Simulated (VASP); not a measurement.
# Pb (C2/m) in VASP: a series of runs, part 2 of 2

VASP 6.6.1. Earlier steps stand in the parts before.

## Step 4: Single point, PBE0

Input file POSCAR:

```
Pb
1.0
    3.0785930676     -1.7733531272      0.0000000000
    3.0785930676      1.7733531272      0.0000000000
   -2.1433008646      0.0000000000      6.1754343928
Pb
2
Direct
    0.9085084100      0.9085084100      0.7262922000
    0.0914915900      0.0914915900      0.2737078000
```

Input file INCAR.step1:

```
PREC = Accurate
ENCUT = 520
EDIFF = 1E-5
ISMEAR = -1
SIGMA = 0.05
LREAL = False
LASPH = True
NELM = 60
ALGO = Normal
ISIF = 2
LWAVE = True
LCHARG = False
GGA = PE
NBANDS = 21
KPAR = 4
```

Input file INCAR.step2:

```
PREC = Accurate
ENCUT = 520
EDIFF = 1E-6
ISMEAR = -1
SIGMA = 0.05
LREAL = False
LASPH = True
NELM = 60
ALGO = Normal
ISIF = 2
LWAVE = False
LCHARG = False
GGA = PE
LHFCALC = True
AEXX = 0.25
PRECFOCK = Normal
ISTART = 1
NBANDS = 21
KPAR = 4
```

Input file KPOINTS:

```
Automatic mesh
0
Gamma
  6 6 4
```

Potentials or basis: VASP PAW PBE potentials, release 64 (Pb_d).

Run with:

```sh
> cat potpaw_PBE.64/Pb_d/POTCAR > POTCAR
> cp INCAR.step1 INCAR
> mpirun -np 4 vasp_std > vasp.out
> cp INCAR.step2 INCAR
> mpirun -np 4 vasp_std > vasp.out
```

OUTCAR:

```text
PREC = Accurate
   ENCUT = 520
   EDIFF = 1E-6
   ISMEAR = -1
   LREAL = False
   LASPH = True
   NELM = 60
   ISIF = 2
   GGA = PE
   LHFCALC = True
   AEXX = 0.25
   PRECFOCK = Normal
   ISTART = 1

 ion  position               nearest neighbor table
   1  0.909  0.909  0.726-   2 3.38   2 3.45   2 3.45   2 3.49
   2  0.091  0.091  0.274-   1 3.38   1 3.45   1 3.45   1 3.49

  LATTYP: Found a base centered monoclinic cell.
 ALAT       =     6.1571861352
 B/A-ratio  =     0.5760271294
 C/A-ratio  =     1.0616534713
 COS(beta)  =    -0.3278823751

  Lattice vectors:

 A1 = (   3.0785930676,  -1.7733531272,   0.0000000000)
 A2 = (   3.0785930676,   1.7733531272,   0.0000000000)
 A3 = (  -2.1433008646,   0.0000000000,   6.1754343928)

Analysis of symmetry for initial positions (statically):
=====================================================================
 Subroutine PRICEL returns:
 Original cell was already a primitive cell.

 Routine SETGRP: Setting up the symmetry group for a
[... 161 lines left out ...]
  volume of cell :       67.43
 maximum number of plane-waves:      1848
 NGX is ok and might be reduce to    28

 number of electron      28.0000006 magnetization

 Free energy of the ion-electron system (eV)
  ---------------------------------------------------
  ext. energy  EPLUGINS =         0.00000000
  ---------------------------------------------------
  free energy    TOTEN  =        -8.89695570 eV

  energy without entropy =       -8.89477163  energy(sigma->0) =       -8.89586366

 E-fermi :   6.0776     XC(G=0):  -7.6334

 val. band max:        5.7961679027   @ k =   0.3333   0.3333   0.2500
 cond. band min:       6.0777139706   @ k =   0.3333   0.1667  -0.0000
 fundamental gap:      0.2815460679
 Fermi energy:         6.0776206033

 k-point     1 :       0.0000    0.0000    0.0000
  band No.  band energies     occupation
      1     -13.4010      2.00000
      2     -13.3080      2.00000
      3     -13.3063      2.00000
      4     -13.3055      2.00000
      5     -13.3039      2.00000
      6     -13.2741      2.00000
[... 565 lines left out ...]
     20      16.5576      0.00000
     21      16.6896      0.00000

 [... further k-points ...]
[... 5 lines left out ...]
  --------------------------------------------------------------------------------------
  -------------------------------------------------------------------------------------
  Total       -0.9021508     -1.2649190      0.1878084      0.0000000      0.0000000     -0.1271883
  in kB      -21.4360468    -30.0557996      4.4625240      0.0000000      0.0000000     -3.0221279
  external PRESSURE =     -15.6764408 kB  Pullay stress =       0.0000000 kB

 VOLUME and BASIS-vectors are now :
 -----------------------------------------------------------------------------
  energy-cutoff  :      520.00
  volume of cell :       67.43
      direct lattice vectors                 reciprocal lattice vectors
     3.078593068 -1.773353127  0.000000000     0.162411851 -0.281951740  0.056368093
     3.078593068  1.773353127  0.000000000     0.162411851  0.281951740  0.056368093
    -2.143300865  0.000000000  6.175434393     0.000000000  0.000000000  0.161931928

 POSITION                                       TOTAL-FORCE (eV/Angst)
 -----------------------------------------------------------------------------------
      4.03719      0.00000      4.48517         0.008561      0.000000      0.081405
     -0.02331      0.00000      1.69026        -0.008561      0.000000     -0.081405
 -----------------------------------------------------------------------------------
    total drift:                                0.000000     -0.000000      0.000000

  FREE ENERGIE OF THE ION-ELECTRON SYSTEM (eV)
  ---------------------------------------------------
  free  energy   TOTEN  =        -8.8969556954 eV

  energy  without entropy=       -8.8947716310  energy(sigma->0) =       -8.89586366
```

OSZICAR.step1:

```text
N       E                     dE             d eps       ncg     rms          rms(c)
DAV:   1     0.291227567623E+03    0.29123E+03   -0.14091E+04  1974   0.157E+03
DAV:   2     0.145553484010E+02   -0.27667E+03   -0.27035E+03  1984   0.400E+02
DAV:   3    -0.626232669866E+01   -0.20818E+02   -0.20604E+02  2404   0.135E+02
DAV:   4    -0.692925775772E+01   -0.66693E+00   -0.66663E+00  2295   0.284E+01
DAV:   5    -0.696298647504E+01   -0.33729E-01   -0.33728E-01  2696   0.577E+00    0.707E-01
DAV:   6    -0.694759487579E+01    0.15392E-01   -0.35626E-02  2714   0.230E+00    0.374E-01
DAV:   7    -0.694434414684E+01    0.32507E-02   -0.14626E-02  2721   0.151E+00    0.135E-01
DAV:   8    -0.694440189646E+01   -0.57750E-04   -0.12863E-03  2643   0.479E-01    0.186E-02
DAV:   9    -0.694438856476E+01    0.13332E-04   -0.67356E-05  2463   0.120E-01    0.834E-03
DAV:  10    -0.694438906679E+01   -0.50203E-06   -0.61075E-06  1172   0.270E-02
   1 F= -.69443891E+01 E0= -.69381680E+01  d E =-.124422E-01
```

Run time: 39 min. Hardware: 4 MPI ranks of Intel Xeon 6975P-C (Granite Rapids), shared host; peak memory 0.26 GiB.

What came out:

```yaml
Free_energy: -8.8970 eV
Pressure: -1.6 GPa
Largest_force: 0.082 eV/Å
Band_gap_on_the_k_mesh: zero (bands 14 and 15 overlap by 8.81 eV)
```

Forces in eV/Å, atoms in the order of the input:
```
Pb   0.009  0.000  0.081
Pb  -0.009  0.000 -0.081
```

Stress tensor (GPa, compression positive):
```
-2.14  0.00 -0.30
 0.00 -3.01  0.00
-0.30  0.00  0.45
```

Caveat: the PAW data sets were made with another functional, which shifts forces and pressure a little; spin-orbit coupling is left out, which moves the levels of the heavy elements.

## Step 5: Single point, HSE06

This run uses another cell than the first one, of 34.36 Å³/atom.

Input file POSCAR:

```
Pb
1.0
    3.0982024693     -1.7846486746      0.0000000000
    3.0982024693      1.7846486746      0.0000000000
   -2.1569528306      0.0000000000      6.2147694303
Pb
2
Direct
    0.9085084100      0.9085084100      0.7262922000
    0.0914915900      0.0914915900      0.2737078000
```

Input file INCAR.step1:

```
SYSTEM = Pb
PREC = Accurate
ENCUT = 520
EDIFF = 1E-5
ISMEAR = -1
SIGMA = 0.05
LREAL = .FALSE.
LASPH = .TRUE.
NELM = 100
ALGO = Normal
ISIF = 2
LWAVE = .TRUE.
LCHARG = .FALSE.
NBANDS = 21
GGA = PE
KPAR = 4
```

Input file INCAR.step2:

```
SYSTEM = Pb
PREC = Accurate
ENCUT = 520
EDIFF = 1E-7
ISMEAR = -1
SIGMA = 0.05
LREAL = .FALSE.
LASPH = .TRUE.
NELM = 100
ALGO = Normal
ISIF = 2
LWAVE = .FALSE.
LCHARG = .FALSE.
GGA = PE
LHFCALC = .TRUE.
HFSCREEN = 0.2079
PRECFOCK = Normal
NBANDS = 21
ISTART = 1
KPAR = 4
```

Input file KPOINTS:

```
regular mesh
0
G
  6 6 4
  0 0 0
```

Run with:

```sh
> cat potpaw_PBE.64/Pb_d/POTCAR > POTCAR
> cp INCAR.step1 INCAR
> mpirun -np 4 vasp_std > vasp.out
> cp INCAR.step2 INCAR
> mpirun -np 4 vasp_std > vasp.out
```

Run time: 52 min. Hardware: 4 MPI ranks of Intel Xeon 6975P-C (Granite Rapids), shared host; peak memory 0.35 GiB.

Results (log left out):

```
Free energy            : -7.9348 eV
Pressure               : -2.1 GPa
Largest force          : 0.035 eV/Å
Band gap on the k mesh : zero (bands 14 and 15 overlap by 7.96 eV)
```

Forces in eV/Å, atoms in the order of the input:
```
Pb   0.001  0.000  0.035
Pb  -0.001  0.000 -0.035
```

Stress tensor (GPa, compression positive):
```
-2.85  0.00 -0.08
 0.00 -2.88  0.00
-0.08  0.00 -0.44
```

Levels at points of the mesh, in eV from the Fermi level:
| k point | band 12 | band 13 | band 14 | band 15 | band 16 | band 17 |
| --- | --- | --- | --- | --- | --- | --- |
| (0.00, 0.00, 0.00) | -9.19 | -4.29 | 6.47 | 6.64 | 6.69 | 6.78 |
| (0.50, 0.00, 0.00) | -7.34 | -3.79 | -2.67 | 0.42 | 3.25 | 3.58 |
| (0.50, 0.50, 0.00) | -8.34 | -3.44 | -3.01 | 2.05 | 2.61 | 2.91 |
| (0.00, 0.00, 0.50) | -10.73 | -0.32 | 0.62 | 5.85 | 5.89 | 7.79 |
| (0.50, 0.00, 0.50) | -8.28 | -3.37 | -3.03 | 1.85 | 2.56 | 2.87 |
| (0.50, 0.50, 0.50) | -7.27 | -3.81 | -2.54 | 0.20 | 3.29 | 3.49 |

Caveat: the PAW data sets were made with another functional, which shifts forces and pressure a little; spin-orbit coupling is left out, which moves the levels of the heavy elements.

## Step 6: Single point, HSE06

This run uses another cell than the first one, of 32.42 Å³/atom.

Input file POSCAR:

```
Pb
1.0
    3.0386068135     -1.7503199600      0.0000000000
    3.0386068135      1.7503199600      0.0000000000
   -2.1154626375      0.0000000000      6.0952248674
Pb
2
Direct
    0.9085084100      0.9085084100      0.7262922000
    0.0914915900      0.0914915900      0.2737078000
```

Input file INCAR.step1:

```
ALGO = Normal
EDIFF = 1E-5
ENCUT = 520
GGA = PE
ISIF = 2
ISMEAR = -1
KPAR = 4
LASPH = True
LCHARG = False
LREAL = False
LWAVE = True
NBANDS = 21
NELM = 80
PREC = Accurate
SIGMA = 0.05
```

Input file INCAR.step2:

```
ALGO = Normal
EDIFF = 1E-7
ENCUT = 520
GGA = PE
HFSCREEN = 0.2079
ISIF = 2
ISMEAR = -1
ISTART = 1
KPAR = 4
LASPH = True
LCHARG = False
LHFCALC = True
LREAL = False
LWAVE = False
NBANDS = 21
NELM = 80
PREC = Accurate
PRECFOCK = Normal
SIGMA = 0.05
```

Input file KPOINTS:

```
k-points
0
Gamma
  6 6 4
```

Potentials or basis: VASP PAW PBE potentials, release 64 (Pb_d).

Run with:

```sh
> cat potpaw_PBE.64/Pb_d/POTCAR > POTCAR
> cp INCAR.step1 INCAR
> mpirun -np 4 vasp_std > vasp.out
> cp INCAR.step2 INCAR
> mpirun -np 4 vasp_std > vasp.out
```

OUTCAR:

```text
EDIFF = 1E-7
   ENCUT = 520
   GGA = PE
   HFSCREEN = 0.2079
   ISIF = 2
   ISMEAR = -1
   ISTART = 1
   LASPH = True
   LHFCALC = True
   LREAL = False
   NELM = 80
   PREC = Accurate
   PRECFOCK = Normal

 ion  position               nearest neighbor table
   1  0.909  0.909  0.726-   2 3.34   2 3.41   2 3.41   2 3.45
   2  0.091  0.091  0.274-   1 3.34   1 3.41   1 3.41   1 3.45

  LATTYP: Found a base centered monoclinic cell.
 ALAT       =     6.0772136270
 B/A-ratio  =     0.5760271293
 C/A-ratio  =     1.0616534713
 COS(beta)  =    -0.3278823751

  Lattice vectors:

 A1 = (   3.0386068135,  -1.7503199600,   0.0000000000)
 A2 = (   3.0386068135,   1.7503199600,   0.0000000000)
 A3 = (  -2.1154626375,   0.0000000000,   6.0952248674)

Analysis of symmetry for initial positions (statically):
=====================================================================
 Subroutine PRICEL returns:
 Original cell was already a primitive cell.

 Routine SETGRP: Setting up the symmetry group for a
 base centered monoclinic supercell.

[... 161 lines left out ...]
 NGX is ok and might be reduce to    28

 number of electron      27.9999996 magnetization

 Free energy of the ion-electron system (eV)
  ---------------------------------------------------
  ext. energy  EPLUGINS =         0.00000000
  ---------------------------------------------------
  free energy    TOTEN  =        -7.95952813 eV

  energy without entropy =       -7.95055505  energy(sigma->0) =       -7.95504159

 E-fermi :   6.4726     XC(G=0):  -8.1648

 val. band max:        6.4412181550   @ k =   0.5000   0.3333   0.0000
 cond. band min:       6.4964506642   @ k =   0.3333   0.1667   0.0000
 fundamental gap:      0.0552325092
 Fermi energy:         6.4726396959

 k-point     1 :       0.0000    0.0000    0.0000
  band No.  band energies     occupation
      1     -12.6253      2.00000
      2     -12.5217      2.00000
      3     -12.5202      2.00000
      4     -12.5187      2.00000
      5     -12.5178      2.00000
      6     -12.4883      2.00000
[... 565 lines left out ...]
     20      16.7920      0.00000
     21      16.9195      0.00000

 [... further k-points ...]
[... 5 lines left out ...]
  --------------------------------------------------------------------------------------
  -------------------------------------------------------------------------------------
  Total       -0.4663467     -0.3156844      0.7459755      0.0000000      0.0000000     -0.0190251
  in kB      -11.5241199     -7.8010322     18.4341638      0.0000000      0.0000000     -0.4701377
  external PRESSURE =      -0.2969961 kB  Pullay stress =       0.0000000 kB

 VOLUME and BASIS-vectors are now :
 -----------------------------------------------------------------------------
  energy-cutoff  :      520.00
  volume of cell :       64.84
      direct lattice vectors                 reciprocal lattice vectors
     3.038606813 -1.750319960  0.000000000     0.164549095 -0.285662057  0.057109864
     3.038606813  1.750319960  0.000000000     0.164549095  0.285662057  0.057109864
    -2.115462637  0.000000000  6.095224867     0.000000000  0.000000000  0.164062856

 POSITION                                       TOTAL-FORCE (eV/Angst)
 -----------------------------------------------------------------------------------
      3.98476      0.00000      4.42691        -0.011331      0.000000      0.145409
     -0.02300      0.00000      1.66831         0.011331      0.000000     -0.145409
 -----------------------------------------------------------------------------------
    total drift:                                0.000000      0.000000      0.000000

  FREE ENERGIE OF THE ION-ELECTRON SYSTEM (eV)
  ---------------------------------------------------
  free  energy   TOTEN  =        -7.9595281257 eV

  energy  without entropy=       -7.9505550548  energy(sigma->0) =       -7.95504159
```

OSZICAR.step1:

```text
N       E                     dE             d eps       ncg     rms          rms(c)
DAV:   1     0.295279209909E+03    0.29528E+03   -0.14131E+04  1974   0.159E+03
DAV:   2     0.146199858919E+02   -0.28066E+03   -0.27429E+03  1984   0.406E+02
DAV:   3    -0.625124961636E+01   -0.20871E+02   -0.20669E+02  2452   0.136E+02
DAV:   4    -0.692258989268E+01   -0.67134E+00   -0.67088E+00  2308   0.282E+01
DAV:   5    -0.695633907509E+01   -0.33749E-01   -0.33749E-01  2676   0.577E+00    0.752E-01
DAV:   6    -0.693944950695E+01    0.16890E-01   -0.37742E-02  2830   0.238E+00    0.392E-01
DAV:   7    -0.693554157243E+01    0.39079E-02   -0.15166E-02  2706   0.158E+00    0.133E-01
DAV:   8    -0.693553098572E+01    0.10587E-04   -0.13221E-03  2629   0.487E-01    0.184E-02
DAV:   9    -0.693551705582E+01    0.13930E-04   -0.79528E-05  2537   0.128E-01    0.847E-03
DAV:  10    -0.693551703381E+01    0.22015E-07   -0.61808E-06  1180   0.284E-02
   1 F= -.69355170E+01 E0= -.69296859E+01  d E =-.116622E-01
```

Wall time 84 min (4 MPI ranks of Intel Xeon Platinum 8488C (Sapphire Rapids), shared host); peak memory 0.35 GiB.

Results:

- Free energy: -7.9595 eV
- Pressure: 0.0 GPa
- Largest force: 0.146 eV/Å
- Band gap on the k mesh: zero (bands 14 and 15 overlap by 8.43 eV)

Forces in eV/Å, atoms in the order of the input:
```
Pb  -0.011  0.000  0.145
Pb   0.011  0.000 -0.145
```

Levels at points of the mesh, in eV from the Fermi level:
| k point | band 12 | band 13 | band 14 | band 15 | band 16 | band 17 |
| --- | --- | --- | --- | --- | --- | --- |
| (0.00, 0.00, 0.00) | -9.29 | -4.60 | 6.83 | 7.05 | 7.11 | 7.18 |
| (0.50, 0.00, 0.00) | -7.29 | -4.00 | -2.86 | 0.39 | 3.39 | 3.65 |
| (0.50, 0.50, 0.00) | -8.37 | -3.68 | -3.21 | 2.18 | 2.69 | 3.09 |
| (0.00, 0.00, 0.50) | -11.01 | -0.33 | 0.68 | 6.19 | 6.23 | 8.29 |
| (0.50, 0.00, 0.50) | -8.32 | -3.61 | -3.22 | 1.96 | 2.65 | 3.02 |
| (0.50, 0.50, 0.50) | -7.22 | -4.02 | -2.73 | 0.16 | 3.43 | 3.56 |

Caveat: the PAW data sets were made with another functional, which shifts forces and pressure a little; spin-orbit coupling is left out, which moves the levels of the heavy elements.

## Step 7: Overview

```csv
level,cell,k mesh,grid for exact exchange (PRECFOCK),share of exact exchange,screening parameter,gap on the mesh (eV),pressure (GPa),largest force (eV/Å)
r2SCAN,"a = 3.553, b = 3.553, c = 6.537 Å, angles 106.5, 106.5, 59.9°, 2 atoms",9 × 9 × 5,-,-,-,none,-1.8,0.22
r2SCAN,"a = 3.575, b = 3.575, c = 6.578 Å, angles 106.5, 106.5, 59.9°, 2 atoms",9 × 9 × 5,-,-,-,none,-2.5,0.25
PBE0,"a = 3.553, b = 3.553, c = 6.537 Å, angles 106.5, 106.5, 59.9°, 2 atoms",6 × 6 × 4,Normal,0.25,-,none,-1.6,0.08
HSE06,"a = 3.575, b = 3.575, c = 6.578 Å, angles 106.5, 106.5, 59.9°, 2 atoms",6 × 6 × 4,Normal,0.25,0.2079 1/Å,none,-2.1,0.04
HSE06,"a = 3.507, b = 3.507, c = 6.452 Å, angles 106.5, 106.5, 59.9°, 2 atoms",6 × 6 × 4,Normal,0.25,0.2079 1/Å,none,0.0,0.15
```

Alike in all rows: task single point; potentials or basis VASP PAW PBE potentials, release 64 (Pb_d); no spin polarisation; cutoff (eV) 520; smearing fermi-dirac 0.05 eV.

Caveats: the PAW data sets were made with another functional, which shifts forces and pressure a little; spin-orbit coupling is left out, which moves the levels of the heavy elements.

Absolute energies hang on the potentials; compare differences alone.

The gap in the log of VASP goes by the Fermi energy; the results here count the filled bands.